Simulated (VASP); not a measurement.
# Fe (Fd-3m) in VASP: further runs

Runs on Fe. Level: RPBE. Tasks: single point, relaxation of cell and atoms.

Program: VASP 6.6.1. These are calculated values, not measurements. Logs are shortened: lines on timing, memory, paths and dates and some standing lists are left out, and cuts for length are marked.

### 1 The cell of the first run

It takes space group Fd-3m (No. 227, cubic). Conventional cell: a = 5.106 Å, b = 5.106 Å, c = 5.106 Å, α = 90.00°, β = 90.00°, γ = 90.00°. Within 2.9 Å of Fe (site symmetry -43m) lie 4 Fe at 2.21 Å.

### 2 Single point, RPBE (volume scaled by 1.12)

Input file INCAR:

```
SYSTEM = Fe
  ALGO = Normal
  EDIFF = 1E-7
  ENCUT = 520
  GGA = RP
  ISIF = 2
  ISMEAR = -1
  LASPH = .True.
  LCHARG = .False.
  LREAL = .False.
  LWAVE = .False.
  NBANDS = 15
  NELM = 100
  PREC = Accurate
  SIGMA = 0.1
```

Input file KPOINTS:

```
k-points
0
Gamma
  12 12 12
  0 0 0
```

Input file POSCAR:

```
Fe
1.0
    0.0000000000      2.5529795978      2.5529795978
    2.5529795978      0.0000000000      2.5529795978
    2.5529795978      2.5529795978      0.0000000000
Fe
2
Direct
    0.1250000000      0.1250000000      0.1250000000
    0.8750000000      0.8750000000      0.8750000000
```

Potentials or basis: VASP PAW PBE potentials, release 64 (Fe).

Command:

```
cat potpaw_PBE.64/Fe/POTCAR > POTCAR
mpirun -np 1 vasp_std > vasp.out
```

OUTCAR:

```text
SYSTEM = Fe
   EDIFF = 1E-7
   ENCUT = 520
   GGA = RP
   ISIF = 2
   ISMEAR = -1
   LASPH = .True.
   LREAL = .False.
   NELM = 100
   PREC = Accurate

 ion  position               nearest neighbor table
   1  0.125  0.125  0.125-   2 2.21   2 2.21   2 2.21   2 2.21
   2  0.875  0.875  0.875-   1 2.21   1 2.21   1 2.21   1 2.21

  LATTYP: Found a face centered cubic cell.
 ALAT       =     5.1059591956

  Lattice vectors:

 A1 = (   0.0000000000,   2.5529795978,   2.5529795978)
 A2 = (   2.5529795978,   0.0000000000,   2.5529795978)
 A3 = (   2.5529795978,   2.5529795978,   0.0000000000)

Analysis of symmetry for initial positions (statically):
=====================================================================
 Subroutine PRICEL returns:
 Original cell was already a primitive cell.

 Routine SETGRP: Setting up the symmetry group for a
 face centered cubic supercell.

 Subroutine GETGRP returns: Found 48 space group operations
 (whereof 12 operations were pure point group operations)
 out of a pool of 48 trial point group operations.

The static configuration has the point symmetry D_3d.
 The point group associated with its full space group is O_h .

Analysis of symmetry for dynamics (positions and initial velocities):
=====================================================================
 Subroutine PRICEL returns:
 Original cell was already a primitive cell.

 Routine SETGRP: Setting up the symmetry group for a
 face centered cubic supercell.

 Subroutine GETGRP returns: Found 48 space group operations
 (whereof 12 operations were pure point group operations)
 out of a pool of 48 trial point group operations.

The dynamic configuration has the point symmetry D_3d.
 The point group associated with its full space group is O_h .

 Subroutine INISYM returns: Found 48 space group operations
 (whereof 12 operations are pure point group operations),
 and found     1 'primitive' translations

----------------------------------------------------------------------------------------

                                     Primitive cell

  volume of cell :      33.2791

  direct lattice vectors                    reciprocal lattice vectors
     0.000000000  2.552979598  2.552979598    -0.195849587  0.195849587  0.195849587
     2.552979598  0.000000000  2.552979598     0.195849587 -0.195849587  0.195849587
     2.552979598  2.552979598  0.000000000     0.195849587  0.195849587 -0.195849587

  length of vectors
     3.610458372  3.610458372  3.610458372     0.339221435  0.339221435  0.339221435

[... 91 lines left out ...]
   NELECT =      16.0000    total number of electrons
   NUPDOWN=      -1.0000    fix difference up-down
   EMIN   =  10.00;   EMAX   =-10.00  energy-range for DOS
   EFERMI =   0.00;   METHOD = LEGACY
   ISMEAR =    -1;   SIGMA  =   0.10  broadening in eV -4-tet -1-fermi 0-gaus
   EFERMI_NEDOS =   21; number of points for ismear=-14 and -15
   IALGO  =     38    algorithm
   IMIX   =      4    mixing-type and parameters
     AMIX     =   0.40;   BMIX     =  1.00
     AMIX_MAG =   1.60;   BMIX_MAG =  1.00
  volume/ion in A,a.u.               =      16.64       112.29
  Fermi-wavevector in a.u.,A,eV,Ry     =   1.282500  2.423574 22.378959  1.644807
  Thomas-Fermi vector in A             =   2.414808
   LORBIT       =      0    0 simple, 1 ext, 2 COOP (PROOUT), +10 PAW based schemes
   GGA     = RP    functional components
   LHFCALC =     F    Hartree Fock is set to
   AEXX    =    0.0000 exact exchange contribution
   IVDW    =     0    specifies the selected vdW correction
   LEPSILON=     F    determine dielectric tensor
   LRPA    =     F    only Hartree local field effects (RPA)
 non-spin polarized calculation
  energy-cutoff  :      520.00
  volume of cell :       33.28
 maximum number of plane-waves:       934
   NGX = 13   NGY = 13   NGZ = 13

 number of electron      16.0000014 magnetization

 Free energy of the ion-electron system (eV)
  ---------------------------------------------------
  ext. energy  EPLUGINS =         0.00000000
  ---------------------------------------------------
  free energy    TOTEN  =       -12.80922574 eV

  energy without entropy =      -12.70901451  energy(sigma->0) =      -12.75912012

 E-fermi :   2.6437     XC(G=0): -10.7110

 val. band max:        2.6394018305   @ k =   0.5000   0.1667   0.0000
 cond. band min:       2.6707665713   @ k =   0.4167   0.1667   0.0000
 fundamental gap:      0.0313647407
 Fermi energy:         2.6437007589

 k-point     1 :       0.0000    0.0000    0.0000
  band No.  band energies     occupation
      1      -3.3713      2.00000
      2       0.3851      2.00000
      3       0.3851      2.00000
      4       0.5537      2.00000
      5       0.5537      2.00000
      6       0.5537      2.00000
      7       2.3143      1.92846
      8       2.3143      1.92846
      9       2.3143      1.92846
     10       3.6190      0.00012
     11       3.6190      0.00012
     12      15.5089      0.00000
     13      15.5089      0.00000
     14      15.5089      0.00000
[... 401 lines left out ...]
      2       0.1313      2.00000
      3       0.3206      2.00000
      4       0.4521      2.00000
      5       0.9354      2.00000
      6       1.0274      2.00000
      7       1.9118      1.99868
      8       2.4327      1.78381
      9       2.9782      0.06812
     10       3.4940      0.00041
     11       3.6022      0.00014
     12       4.7706      0.00000
     13       9.4129      0.00000
     14      11.0667      0.00000
     15      13.7868      0.00000

 [... further k-points ...]

------------------------ aborting loop because EDIFF is reached ----------------------------------------

  FORCE on cell =-STRESS in cart. coord.  units (eV):
  Direction    XX          YY          ZZ          XY          YZ          ZX
  --------------------------------------------------------------------------------------
  -------------------------------------------------------------------------------------
  Total       -2.6918367     -2.6918367     -2.6918367      0.0000000     -0.0000000     -0.0000000
  in kB     -129.5947061   -129.5947061   -129.5947061      0.0000000     -0.0000000     -0.0000000
  external PRESSURE =    -129.5947061 kB  Pullay stress =       0.0000000 kB

 VOLUME and BASIS-vectors are now :
 -----------------------------------------------------------------------------
  energy-cutoff  :      520.00
  volume of cell :       33.28
      direct lattice vectors                 reciprocal lattice vectors
     0.000000000  2.552979598  2.552979598    -0.195849587  0.195849587  0.195849587
     2.552979598  0.000000000  2.552979598     0.195849587 -0.195849587  0.195849587
     2.552979598  2.552979598  0.000000000     0.195849587  0.195849587 -0.195849587

 POSITION                                       TOTAL-FORCE (eV/Angst)
 -----------------------------------------------------------------------------------
      0.63824      0.63824      0.63824        -0.000000      0.000000      0.000000
      4.46771      4.46771      4.46771         0.000000     -0.000000     -0.000000
 -----------------------------------------------------------------------------------
    total drift:                                0.000000     -0.000000     -0.000000

  FREE ENERGIE OF THE ION-ELECTRON SYSTEM (eV)
  ---------------------------------------------------
  free  energy   TOTEN  =       -12.8092257406 eV

  energy  without entropy=      -12.7090145075  energy(sigma->0) =      -12.75912012
```

stdout:

```text
POSCAR found type information on POSCAR Fe
 POSCAR found :  1 types and       2 ions
 scaLAPACK will be used
 -----------------------------------------------------------------------------
|                                                                             |
|                                                                             |
|     You enforced a specific xc type in the INCAR file but a different       |
|     I HOPE YOU KNOW WHAT YOU ARE DOING!                                     |
|                                                                             |
 -----------------------------------------------------------------------------

 LDA part: xc-table for (Slater+PW92), standard interpolation
 POSCAR, INCAR and KPOINTS ok, starting setup
 FFT: planning ... GRIDC
 FFT: planning ... GRID_SOFT
 FFT: planning ... GRID
 WAVECAR not read
 entering main loop
```

Wall time 16 s (1 thread of Intel Xeon 6975P-C (Granite Rapids), shared host); peak memory 0.17 GiB.

What came out:

```yaml
Free_energy: -12.8092 eV
Pressure: -13.0 GPa
Band_gap_on_the_k_mesh: zero (band 8 reaches 2.85 eV, above the bottom of band 9 at 2.30 eV)
```

Caveat: the cell differs from its parent crystal (volume scaled by 1.12); the PAW data sets were made with another functional, which shifts forces and pressure a little; the run has no spin polarisation.

### 3 Relaxation of cell and atoms, RPBE

This run uses another cell than the first one, of 15.90 Å³/atom, 0.955 times its volume.

Input file INCAR:

```
ALGO     = Normal         # electronic algorithm
EDIFF    = 1E-6           # SCF threshold, eV
EDIFFG   = -0.01          # ionic threshold
ENCUT    = 600            # plane-wave cutoff, eV
GGA      = RP             # functional
IBRION   = 2              # ionic algorithm
ISIF     = 3              # what is computed and relaxed
ISMEAR   = -1             # smearing method
LASPH    = True           # aspherical terms in the spheres
LCHARG   = False          # write CHGCAR
LREAL    = False          # projectors in reciprocal space
LWAVE    = False          # write WAVECAR
NELM     = 80             # most SCF steps
NSW      = 80             # ionic steps
PREC     = Accurate       # precision mode
SIGMA    = 0.1            # smearing width, eV
```

Input file KPOINTS:

```
k-points
0
Gamma
  11 11 11
```

Input file POSCAR:

```
Fe
1.0
    0.0000000000      2.5145090540      2.5145090540
    2.5145090540      0.0000000000      2.5145090540
    2.5145090540      2.5145090540      0.0000000000
Fe
2
Direct
    0.1250000000      0.1250000000      0.1250000000
    0.8750000000      0.8750000000      0.8750000000
```

Potentials or basis: VASP PAW PBE potentials, release 64 (Fe).

Command:

```
cat potpaw_PBE.64/Fe/POTCAR > POTCAR
mpirun -np 1 vasp_std > vasp.out
```

OUTCAR:

```text
EDIFF = 1E-6
   EDIFFG = -0.01
   ENCUT = 600
   GGA = RP
   IBRION = 2
   ISIF = 3
   ISMEAR = -1
   LASPH = True
   LREAL = False
   NELM = 80
   NSW = 80
   PREC = Accurate

 ion  position               nearest neighbor table
   1  0.125  0.125  0.125-   2 2.18   2 2.18   2 2.18   2 2.18
   2  0.875  0.875  0.875-   1 2.18   1 2.18   1 2.18   1 2.18

  LATTYP: Found a face centered cubic cell.
 ALAT       =     5.0290181080

  Lattice vectors:

 A1 = (   0.0000000000,   2.5145090540,   2.5145090540)
 A2 = (   2.5145090540,   0.0000000000,   2.5145090540)
 A3 = (   2.5145090540,   2.5145090540,   0.0000000000)

Analysis of symmetry for initial positions (statically):
=====================================================================
 Subroutine PRICEL returns:
 Original cell was already a primitive cell.

 Routine SETGRP: Setting up the symmetry group for a
 face centered cubic supercell.

[... 186 lines left out ...]
      8       2.6318      1.94091
      9       2.6318      1.94091
     10       4.0298      0.00006
     11       4.0298      0.00006
     12      16.2991      0.00000
[... 416 lines left out ...]
--------------------------------------- Ionic step        3  -------------------------------------------

 number of electron      16.0000002 magnetization

 Free energy of the ion-electron system (eV)
  ---------------------------------------------------
  ext. energy  EPLUGINS =         0.00000000
  ---------------------------------------------------
  free energy    TOTEN  =       -12.98235753 eV

  energy without entropy =      -12.89585189  energy(sigma->0) =      -12.93910471

 E-fermi :   3.5889     XC(G=0): -11.3293

 val. band max:        3.5877522367   @ k =   0.4545   0.3636   0.0909
 cond. band min:       3.5915008079   @ k =   0.2727   0.1818   0.0000
 fundamental gap:      0.0037485713
 Fermi energy:         3.5889197491

 k-point     1 :       0.0000    0.0000    0.0000
  band No.  band energies     occupation
      1      -2.9830      2.00000
      2       0.9127      2.00000
      3       0.9127      2.00000
      4       1.1892      2.00000
      5       1.1892      2.00000
      6       1.1892      2.00000
      7       3.2046      1.95806
      8       3.2046      1.95806
      9       3.2046      1.95806
     10       4.7731      0.00001
     11       4.7731      0.00001
     12      17.6788      0.00000
[... 374 lines left out ...]
  FREE ENERGIE OF THE ION-ELECTRON SYSTEM (eV)
  ---------------------------------------------------
  free  energy   TOTEN  =       -12.9823575301 eV

  energy  without entropy=      -12.8958518948  energy(sigma->0) =      -12.93910471

 reached required accuracy - stopping structural energy minimisation
```

OSZICAR:

```text
N       E                     dE             d eps       ncg     rms          rms(c)
DAV:   1     0.912789435231E+02    0.91279E+02   -0.77298E+03  1344   0.172E+03
DAV:   2    -0.968547901466E+01   -0.10096E+03   -0.92508E+02  1344   0.292E+02
DAV:   3    -0.144152544720E+02   -0.47298E+01   -0.41225E+01  1764   0.760E+01
[... 25 lines left out ...]
DAV:   4    -0.129826728429E+02    0.73925E-02   -0.85432E-03  1412   0.126E+00    0.257E-01
DAV:   5    -0.129823222363E+02    0.35061E-03   -0.15550E-03  1796   0.380E-01    0.453E-02
DAV:   6    -0.129823536357E+02   -0.31399E-04   -0.90649E-05  1376   0.172E-01    0.926E-03
DAV:   7    -0.129823578625E+02   -0.42269E-05   -0.16822E-06  1104   0.229E-02    0.137E-03
DAV:   8    -0.129823575301E+02    0.33249E-06   -0.23155E-07   720   0.691E-03
   3 F= -.12982358E+02 E0= -.12939105E+02  d E =-.715604E-01
```

Run time: 25 s. Hardware: 1 thread of Intel Xeon 6975P-C (Granite Rapids), shared host; peak memory 0.17 GiB.

Results:

- Free energy: -12.9824 eV
- Relaxed volume: 14.72 Å³/atom
- Relaxed cell: a = 3.466 Å, b = 3.466 Å, c = 3.466 Å, α = 60.00°, β = 60.00°, γ = 60.00°
- Space group after relaxing (to 0.05 Å): Fd-3m (No. 227)
- Energy gained by relaxing: 35.8 meV/atom
- Ionic steps: 3
- Pressure after relaxing: 0.0 GPa
- Band gap on the k mesh: zero (band 8 reaches 3.83 eV, above the bottom of band 9 at 3.19 eV)

The path:
| step | energy change (eV) | largest force (eV/Å) | pressure (GPa) | volume (Å³) |
| --- | --- | --- | --- | --- |
| 1 | 0.0000 | 0.0000 | -9.04 | 31.80 |
| 2 | -0.0302 | 0.0000 | 8.78 | 27.84 |
| 3 | -0.0716 | 0.0000 | -0.04 | 29.45 |

Final structure:
```
CELL_PARAMETERS angstrom
0.00000 2.45099 2.45099
2.45099 0.00000 2.45099
2.45099 2.45099 0.00000
ATOMIC_POSITIONS crystal
Fe 0.12500 0.12500 0.12500
Fe 0.87500 0.87500 0.87500
```

Levels at points of the mesh, in eV from the Fermi level:
| k point | band 4 | band 5 | band 6 | band 7 | band 8 | band 9 | band 10 | band 11 | band 12 |
| --- | --- | --- | --- | --- | --- | --- | --- | --- | --- |
| (0.00, 0.00, 0.00) | -2.40 | -2.40 | -2.40 | -0.38 | -0.38 | -0.38 | 1.18 | 1.18 | 14.09 |

Caveat: the PAW data sets were made with another functional, which shifts forces and pressure a little; the run has no spin polarisation. Spin polarisation is off, so any magnetic state and its effect on volume and gap are missing.

### 4 Single point, RPBE

This run uses another cell than the first one, of 14.86 Å³/atom, 0.893 times its volume.

Input file INCAR:

```
SYSTEM = Fe
PREC     = Accurate       ! precision mode
ENCUT    = 520            ! plane-wave cutoff, eV
EDIFF    = 1E-6           ! SCF threshold, eV
ISMEAR   = -1             ! smearing method
SIGMA    = 0.1            ! smearing width, eV
LREAL    = .FALSE.        ! projectors in reciprocal space
LASPH    = .TRUE.         ! aspherical terms in the spheres
NELM     = 100            ! most SCF steps
ALGO     = Normal         ! electronic algorithm
ISIF     = 2              ! what is computed and relaxed
LWAVE    = .FALSE.        ! write WAVECAR
LCHARG   = .TRUE.         ! write CHGCAR
GGA      = RP             ! functional
LELF     = .TRUE.         ! ELF
LVHAR    = .TRUE.       
NBANDS   = 15             ! bands
```

Input file KPOINTS:

```
regular mesh
0
G
  18 18 18
  0 0 0
```

Input file POSCAR:

```
Fe
1.0
    0.0000000000      2.4583365409      2.4583365409
    2.4583365409      0.0000000000      2.4583365409
    2.4583365409      2.4583365409      0.0000000000
Fe
2
Direct
    0.1250000000      0.1250000000      0.1250000000
    0.8750000000      0.8750000000      0.8750000000
```

Command:

```
cat potpaw_PBE.64/Fe/POTCAR > POTCAR
mpirun -np 1 vasp_std > vasp.out
```

Wall time 36 s (1 thread of Intel Xeon 6975P-C (Granite Rapids), shared host); peak memory 0.2 GiB.

The run converged. Its results:

```
Free energy            : -12.9815 eV
Pressure               : -1.2 GPa
Band gap on the k mesh : zero (band 8 reaches 3.80 eV, above the bottom of band 9 at 3.12 eV)
```

Levels at points of the mesh, in eV from the Fermi level:
```csv
k point,band 5,band 6,band 7,band 8,band 9,band 10,band 11,band 12
"(0.00, 0.00, 0.00)",-2.38,-2.38,-0.38,-0.38,-0.38,1.17,1.17,14.00
"(0.50, 0.00, 0.00)",-2.39,-2.39,-1.07,0.15,0.15,0.94,0.94,2.39
"(0.50, 0.50, 0.00)",-1.37,-1.37,-0.71,-0.71,1.13,1.13,2.65,2.65
```

Caveat: the PAW data sets were made with another functional, which shifts forces and pressure a little; the run has no spin polarisation.

### 5 The runs side by side

| task | cell | k mesh | cutoff (eV) | gap on the mesh (eV) | pressure (GPa) |
| --- | --- | --- | --- | --- | --- |
| single point | a = 3.610 Å, angles 60.0°, 2 atoms | 12 × 12 × 12 | 520 | none | -13.0 |
| relaxation of cell and atoms | relaxed from a = 3.556 Å, angles 60.0°, 2 atoms | 11 × 11 × 11 | 600 | none | 0.0 |
| single point | a = 3.477 Å, angles 60.0°, 2 atoms | 18 × 18 × 18 | 520 | none | -1.2 |

Alike in all rows: level RPBE; potentials or basis VASP PAW PBE potentials, release 64 (Fe); no spin polarisation; smearing fermi-dirac 0.1 eV.

Caveats: the PAW data sets were made with another functional, which shifts forces and pressure a little; the run has no spin polarisation.

Total energies depend on the potentials used, so only differences within one code and one set of settings carry meaning.
